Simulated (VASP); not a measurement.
# YLuO (P3m1) in VASP: single point with PBE

Aim: the single point of YLuO with PBE.

All numbers are computed with VASP 6.6.1; they aren't measurements. Logs are shortened: lines on timing, memory, paths and dates and some standing lists are left out, and cuts for length are marked.

## (1) The cell of the first run

Symmetry: P3m1, No. 156, trigonal system. The conventional cell has a = 3.484 Å, b = 3.484 Å, c = 5.640 Å, α = 90.00°, β = 90.00°, γ = 120.00°. Y (site symmetry 3m) has 3 O at 2.45 Å within 3.2 Å. Lu (site symmetry 3m) has 3 O at 2.39 Å within 3.2 Å. O (site symmetry 3m) has 3 Lu at 2.39 Å and 3 Y at 2.45 Å within 3.2 Å.

## (2) Single point, PBE

INCAR reads:

```
PREC     = Accurate       # precision mode
ENCUT    = 600            # plane-wave cutoff, eV
EDIFF    = 1E-6           # SCF threshold, eV
ISMEAR   = 0              # smearing method
SIGMA    = 0.2            # smearing width, eV
LREAL    = F              # projectors in reciprocal space
LASPH    = T              # aspherical terms in the spheres
NELM     = 120            # most SCF steps
ALGO     = Normal         # electronic algorithm
ISIF     = 2              # what is computed and relaxed
LWAVE    = F              # write WAVECAR
LCHARG   = T              # write CHGCAR
GGA      = PE             # functional
LELF     = T              # ELF
LVHAR    = T            
NBANDS   = 28             # bands
GGA_COMPAT= F
```

KPOINTS reads:

```
regular mesh
0
Gamma
  6 6 4
```

POSCAR reads:

```
YLuO
1.0
    3.4838909716      0.0000000000      0.0000000000
   -1.7419454858      3.0171380854      0.0000000000
    0.0000000000      0.0000000000      5.6396709513
Y Lu O
1 1 1
Direct
    0.3333333333      0.6666666667      0.2524440543
    0.6666666667      0.3333333333      0.7740588592
    0.0000000000      0.0000000000      0.0034970866
```

Potentials or basis: VASP PAW PBE potentials, release 64 (Y_sv, Lu, O).

Started as:

```
cat potpaw_PBE.64/Y_sv/POTCAR potpaw_PBE.64/Lu/POTCAR potpaw_PBE.64/O/POTCAR > POTCAR
mpirun -np 1 vasp_std > vasp.out
```

OUTCAR:

```text
PREC = Accurate
   ENCUT = 600
   EDIFF = 1E-6
   ISMEAR = 0
   LREAL = F
   LASPH = T
   NELM = 120
   ISIF = 2
   GGA = PE

 ion  position               nearest neighbor table
   1  0.333  0.667  0.252-   3 2.45   3 2.45   3 2.45   2 3.37   2 3.37   2 3.37   2 3.56   2 3.56
                             2 3.56
   2  0.667  0.333  0.774-   3 2.39   3 2.39   3 2.39   1 3.37   1 3.37   1 3.37   1 3.56   1 3.56
                             1 3.56
   3  0.000  0.000  0.003-   2 2.39   2 2.39   2 2.39   1 2.45   1 2.45   1 2.45

  LATTYP: Found a hexagonal cell.
 ALAT       =     3.4838909716
 C/A-ratio  =     1.6187851449

  Lattice vectors:

 A1 = (   3.4838909716,   0.0000000000,   0.0000000000)
 A2 = (  -1.7419454858,   3.0171380854,   0.0000000000)
 A3 = (   0.0000000000,   0.0000000000,   5.6396709513)

Analysis of symmetry for initial positions (statically):
=====================================================================
 Subroutine PRICEL returns:
 Original cell was already a primitive cell.

 Routine SETGRP: Setting up the symmetry group for a
 hexagonal supercell.

 Subroutine GETGRP returns: Found  6 space group operations
 (whereof  6 operations were pure point group operations)
 out of a pool of 24 trial point group operations.

The static configuration has the point symmetry C_3v.

Analysis of symmetry for dynamics (positions and initial velocities):
=====================================================================
 Subroutine PRICEL returns:
 Original cell was already a primitive cell.

 Routine SETGRP: Setting up the symmetry group for a
 hexagonal supercell.

 Subroutine GETGRP returns: Found  6 space group operations
 (whereof  6 operations were pure point group operations)
 out of a pool of 24 trial point group operations.

The dynamic configuration has the point symmetry C_3v.

 Subroutine INISYM returns: Found  6 space group operations
 (whereof  6 operations are pure point group operations),
 and found     1 'primitive' translations

----------------------------------------------------------------------------------------

                                     Primitive cell

  volume of cell :      59.2807

  direct lattice vectors                    reciprocal lattice vectors
     3.483890972  0.000000000  0.000000000     0.287035389  0.165719959  0.000000000
    -1.741945486  3.017138085  0.000000000     0.000000000  0.331439918  0.000000000
     0.000000000  0.000000000  5.639670951     0.000000000  0.000000000  0.177315309

  length of vectors
     3.483890972  3.483890972  5.639670951     0.331439918  0.331439918  0.177315309

  position of ions in fractional coordinates (direct lattice)
     0.333333333  0.666666667  0.252444054
     0.666666667  0.333333333  0.774058859
     0.000000000  0.000000000  0.003497087

  ion indices of the primitive-cell ions
   primitive index   ion index
                 1           1
                 2           2
                 3           3

----------------------------------------------------------------------------------------

 KPOINTS: regular mesh

Automatic generation of k-mesh.
 Grid dimensions read from file:
 generate k-points for:    6    6    4

 Generating k-lattice:

  Cartesian coordinates                     Fractional coordinates (reciprocal lattice)
     0.047839231  0.027619993  0.000000000     0.166666667 -0.000000000  0.000000000
     0.000000000  0.055239986  0.000000000     0.000000000  0.166666667  0.000000000
     0.000000000  0.000000000  0.044328827     0.000000000  0.000000000  0.250000000

  Length of vectors
     0.055239986  0.055239986  0.044328827

  Shift w.r.t. Gamma in fractional coordinates (k-lattice)
     0.000000000  0.000000000  0.000000000

 Subroutine IBZKPT returns following result:
 ===========================================

 Found     24 irreducible k-points:

 Following reciprocal coordinates:
            Coordinates               Weight
  0.000000  0.000000  0.000000      1.000000
  0.166667  0.000000  0.000000      6.000000
  0.333333  0.000000  0.000000      6.000000
  0.500000  0.000000  0.000000      3.000000
  0.166667  0.166667  0.000000      6.000000
  0.333333  0.166667  0.000000     12.000000
[... 16 lines left out ...]
  0.333333  0.166667  0.500000     12.000000
  0.333333  0.333333  0.500000      2.000000
   k-points           NKPTS =     24   k-points in BZ     NKDIM =     24   number of bands    NBANDS=     28
   number of dos      NEDOS =    301   number of ions     NIONS =      3
   total plane-waves  NPLWV =  37632
   dimension x,y,z NGX =    28 NGY =   28 NGZ =   48
   dimension x,y,z NGXF=    56 NGYF=   56 NGZF=   96
   ions per type =               1   1   1
   NGX,Y,Z   is equivalent  to a cutoff of  13.36, 13.36, 14.15 a.u.
   NGXF,Y,Z  is equivalent  to a cutoff of  26.72, 26.72, 28.30 a.u.
 SYSTEM =  unknown system
   PREC   = accura    normal or accurate (medium, high low for compatibility)
   ISTART =      0    job   : 0-new  1-cont  2-samecut
   ICHARG =      2    charge: 1-file 2-atom 10-const
   ISPIN  =      1    spin polarized calculation?
   LNONCOLLINEAR =      F non collinear calculations
   LSORBIT =      F    spin-orbit coupling
   LASPH  =      T    aspherical Exc in radial PAW
   ENCUT  =  600.0 eV  44.10 Ry    6.64 a.u.   6.96  6.96 11.26*2*pi/ulx,y,z
   NELM   =    120;   NELMIN=  2; NELMDL= -5     # of ELM steps
   EDIFF  = 0.1E-05   stopping-criterion for ELM
   LREAL  =      F    real-space projection
   EDIFFG = 0.1E-04   stopping-criterion for IOM
   NSW    =      0    number of steps for IOM
   IBRION =     -1    ionic relax: 0-MD 1-quasi-New 2-CG
   NFREE  =      0    steps in history (QN), initial steepest desc. (CG)
   ISIF   =      2    stress and relaxation
   ISYM   =      2    0-nonsym 1-usesym 2-fastsym
   POTIM  = 0.5000    time-step for ionic-motion
   TEBEG  =    0.0;   TEEND  =   0.0 temperature during run
   PSTRESS=    0.0 pullay stress
   NELECT =      42.0000    total number of electrons
   NUPDOWN=      -1.0000    fix difference up-down
   EMIN   =  10.00;   EMAX   =-10.00  energy-range for DOS
   EFERMI =   0.00;   METHOD = LEGACY
   ISMEAR =     0;   SIGMA  =   0.20  broadening in eV -4-tet -1-fermi 0-gaus
   EFERMI_NEDOS =   21; number of points for ismear=-14 and -15
   IALGO  =     38    algorithm
   IMIX   =      4    mixing-type and parameters
     AMIX     =   0.40;   BMIX     =  1.00
     AMIX_MAG =   1.60;   BMIX_MAG =  1.00
  volume/ion in A,a.u.               =      19.76       133.35
  Fermi-wavevector in a.u.,A,eV,Ry     =   1.459442  2.757945 28.980003  2.129970
  Thomas-Fermi vector in A             =   2.576008
   LORBIT       =      0    0 simple, 1 ext, 2 COOP (PROOUT), +10 PAW based schemes
   GGA     = PE    functional components
   LHFCALC =     F    Hartree Fock is set to
   AEXX    =    0.0000 exact exchange contribution
   IVDW    =     0    specifies the selected vdW correction
   LEPSILON=     F    determine dielectric tensor
   LRPA    =     F    only Hartree local field effects (RPA)
 non-spin polarized calculation
 Gauss-broadening in eV      SIGMA  =   0.20
  energy-cutoff  :      600.00
  volume of cell :       59.28
 maximum number of plane-waves:      1992
   NGX = 13   NGY = 13   NGZ = 23

 number of electron      42.0000006 magnetization

 Free energy of the ion-electron system (eV)
  ---------------------------------------------------
  ext. energy  EPLUGINS =         0.00000000
  ---------------------------------------------------
  free energy    TOTEN  =       -21.29833663 eV

  energy without entropy =      -21.23052997  energy(sigma->0) =      -21.26443330

 E-fermi :   3.8774     XC(G=0): -10.8720

 val. band max:        3.8634324513   @ k =   0.5000   0.0000   0.5000
 cond. band min:       3.9343454160   @ k =   0.0000   0.1667   0.2500
 fundamental gap:      0.0709129647
 Fermi energy:         3.8774291612

 k-point     1 :       0.0000    0.0000    0.0000
  band No.  band energies     occupation
      1     -52.3488      2.00000
      2     -38.5882      2.00000
      3     -23.1926      2.00000
      4     -22.8602      2.00000
      5     -22.8602      2.00000
      6     -18.8634      2.00000
[... 20 lines left out ...]
     27       7.2388      0.00000
     28       7.2573      0.00000

 k-point     2 :       0.1667    0.0000    0.0000
  band No.  band energies     occupation
      1     -52.3441      2.00000
      2     -38.5714      2.00000
      3     -23.1682      2.00000
      4     -22.9664      2.00000
      5     -22.8832      2.00000
      6     -18.8396      2.00000
[... 20 lines left out ...]
     27       7.5356      0.00000
     28       8.1351      0.00000

 k-point     3 :       0.3333    0.0000    0.0000
  band No.  band energies     occupation
      1     -52.3349      2.00000
      2     -38.5377      2.00000
      3     -23.2081      2.00000
      4     -23.0804      2.00000
      5     -22.9286      2.00000
      6     -18.9623      2.00000
[... 20 lines left out ...]
     27       8.5112      0.00000
     28       9.2061      0.00000

 k-point     4 :       0.5000    0.0000    0.0000
  band No.  band energies     occupation
      1     -52.3303      2.00000
      2     -38.5207      2.00000
      3     -23.3003      2.00000
      4     -23.0609      2.00000
      5     -22.9511      2.00000
      6     -19.1071      2.00000
[... 578 lines left out ...]
     27       8.4803      0.00000
     28       9.1980      0.00000

 k-point    23 :       0.3333    0.1667    0.5000
  band No.  band energies     occupation
      1     -52.3303      2.00000
      2     -38.5207      2.00000
      3     -23.2515      2.00000
      4     -23.0644      2.00000
      5     -23.0078      2.00000
      6     -19.0145      2.00000
[... 20 lines left out ...]
     27       8.9079      0.00000
     28       9.8521      0.00000

 k-point    24 :       0.3333    0.3333    0.5000
  band No.  band energies     occupation
      1     -52.3280      2.00000
      2     -38.5122      2.00000
      3     -23.2011      2.00000
      4     -23.1235      2.00000
      5     -23.0526      2.00000
      6     -18.9642      2.00000
[... 20 lines left out ...]
     27       9.4737      0.00000
     28       9.5171      0.00000

------------------------ aborting loop because EDIFF is reached ----------------------------------------

  FORCE on cell =-STRESS in cart. coord.  units (eV):
  Direction    XX          YY          ZZ          XY          YZ          ZX
  --------------------------------------------------------------------------------------
  -------------------------------------------------------------------------------------
  Total        0.0064726      0.0064726      0.0701868      0.0000000     -0.0000000     -0.0000000
  in kB        0.1749353      0.1749353      1.8969351      0.0000000     -0.0000000     -0.0000000
  external PRESSURE =       0.7489352 kB  Pullay stress =       0.0000000 kB

 VOLUME and BASIS-vectors are now :
 -----------------------------------------------------------------------------
  energy-cutoff  :      600.00
  volume of cell :       59.28
      direct lattice vectors                 reciprocal lattice vectors
     3.483890972  0.000000000  0.000000000     0.287035389  0.165719959  0.000000000
    -1.741945486  3.017138085  0.000000000     0.000000000  0.331439918  0.000000000
     0.000000000  0.000000000  5.639670951     0.000000000  0.000000000  0.177315309

 POSITION                                       TOTAL-FORCE (eV/Angst)
 -----------------------------------------------------------------------------------
     -0.00000      2.01143      1.42370         0.000000     -0.000000      0.022781
      1.74195      1.00571      4.36544        -0.000000      0.000000     -0.061561
      0.00000      0.00000      0.01972         0.000000     -0.000000      0.038780
 -----------------------------------------------------------------------------------
    total drift:                               -0.000001      0.000000     -0.000056

  FREE ENERGIE OF THE ION-ELECTRON SYSTEM (eV)
  ---------------------------------------------------
  free  energy   TOTEN  =       -21.2983366322 eV

  energy  without entropy=      -21.2305299681  energy(sigma->0) =      -21.26443330
```

It took 71 s on 1 thread of Intel Xeon (Emerald Rapids), shared host; peak memory 0.24 GiB.

Results:

| Item | Value |
| --- | --- |
| Free energy | -21.2983 eV |
| Pressure | 0.1 GPa |
| Largest force | 0.062 eV/Å |
| Band gap on the k mesh | zero (bands 21 and 22 overlap by 0.80 eV) |

Forces on the atoms (eV/Å):
```
Y    0.000  0.000  0.023
Lu   0.000  0.000 -0.062
O    0.000  0.000  0.039
```

Caveat: spin-orbit coupling is left out, which moves the levels of the heavy elements.

The gap in the log of VASP goes by the Fermi energy; the results here count the filled bands.